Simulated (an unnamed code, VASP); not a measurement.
# Cr in VASP and in the unnamed code

```
CELL_PARAMETERS angstrom
2.84822 0.00000 0.00000
0.00000 2.84822 0.00000
0.00000 0.00000 2.84822
ATOMIC_POSITIONS crystal
Cr 0.00000 0.00000 0.00000
Cr 0.50000 0.50000 0.50000
```

Alike in both runs: task relaxation of cell and atoms; functional PBE; k mesh 16 × 16 × 16; occupations gaussian, width 0.05 eV; collinear spin.

|  | VASP | unnamed code |
| --- | --- | --- |
| version | VASP 6.6.1 | unnamed code |
| potentials or method | VASP PAW PBE potentials, release 64 (Cr_pv) | scalar-relativistic, plane waves, PAW |
| plane-wave cutoff (eV) | 600 | 420 |
| valence electrons in the cell | 24 | 28 |

The unnamed code gave:

```
gap on the k mesh at the Fermi level, each at its own relaxed structure (eV)  : none
net moment per atom (μB)                                                      : 0.00
size of the moment on the site where the two differ most (μB)                 : 1.02
relaxed volume (Å³/atom)                                                      : 11.78
relaxed length of the cell vector where the two differ most in proportion (Å) : 2.866
```

Problem. What did VASP give for the same quantities?

Solution. gap on the k mesh at the Fermi level, each at its own relaxed structure (eV): none; net moment per atom (μB): 0.00; size of the moment on the site where the two differ most (μB): 1.12; relaxed volume (Å³/atom): 11.77; relaxed length of the cell vector where the two differ most in proportion (Å): 2.866.

Site moments also hang on the region over which each program counts them. A gap of «none» marks a metal or a gap that the smearing closes. VASP's potentials hold 24 valence electrons a cell and the unnamed code's 28, so a difference there can come from the potentials and not from the codes.

Cost of the runs:

|  | VASP | unnamed code |
| --- | --- | --- |
| wall time | not given | 53 s |
| run on | 1 core | 2 threads |
| processor | Intel Xeon 8259CL | AMD EPYC (Zen 3) |
| launch command | `mpirun -np 1 vasp_std > vasp.out` | `dft run input.yaml --threads 2 --pin off --max-ram 5120MiB --backend cpu --events-out ev --progress --plain --runs-dir out` |

Each time is that of a single run on a host shared with other jobs, which can slow it. The unnamed code's time covers its whole relaxation, of 5 steps. The unnamed code was a development build.
